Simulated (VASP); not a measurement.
SnSe2:

```
Sn Se
1.0
     1.91229    1.10406    6.33509
    -1.91229    1.10406    6.33509
     0.00000   -2.20812    6.33509
Sn Se
1 2
Direct
  0.00000 0.00000 0.00000
  0.25056 0.25056 0.25056
  0.74944 0.74944 0.74944
```

Base run:

| Quantity | Value |
| --- | --- |
| Program | VASP 6.6.1 |
| Functional | r2SCAN |
| Potentials or basis | VASP PAW PBE potentials, release 64 (Sn_d, Se) |
| Cutoff | 550 eV |
| k mesh | 6 × 6 × 6 |
| Occupations | gaussian, width 0.01 eV |
| Spin | no spin polarisation |

Its results: band gap on the k mesh 0.58 eV (least direct gap 0.82 eV); pressure 1.0 GPa; largest force 0.020 eV/Å.

The run is repeated on the same cell with these changes: functional from r2SCAN to PBE; cutoff from 550 eV to 500 eV; occupations from gaussian, width 0.01 eV to tetrahedron. What comes out?

Band gap on the k mesh 0.30 eV (least direct gap 0.54 eV); pressure 3.0 GPa; largest force 0.251 eV/Å.

Caveats: semilocal functionals underestimate gaps, and a narrow one can read as zero; spin-orbit coupling is left out, which moves the levels of the heavy elements; the PAW data sets were made with another functional, which shifts forces and pressure a little (at least some runs).

A k mesh can miss the band edges.

Wall time of the runs with 3 atoms in the input: PBE single point, 2.1 min on one MPI rank of Intel Xeon 8481C; r2SCAN single point, 9.5 min on one MPI rank of Intel Xeon (Emerald Rapids). Launch command: `mpirun -np 1 vasp_std > vasp.out`. Each time covers all that its run computed. The hosts were shared, so the times are rough.
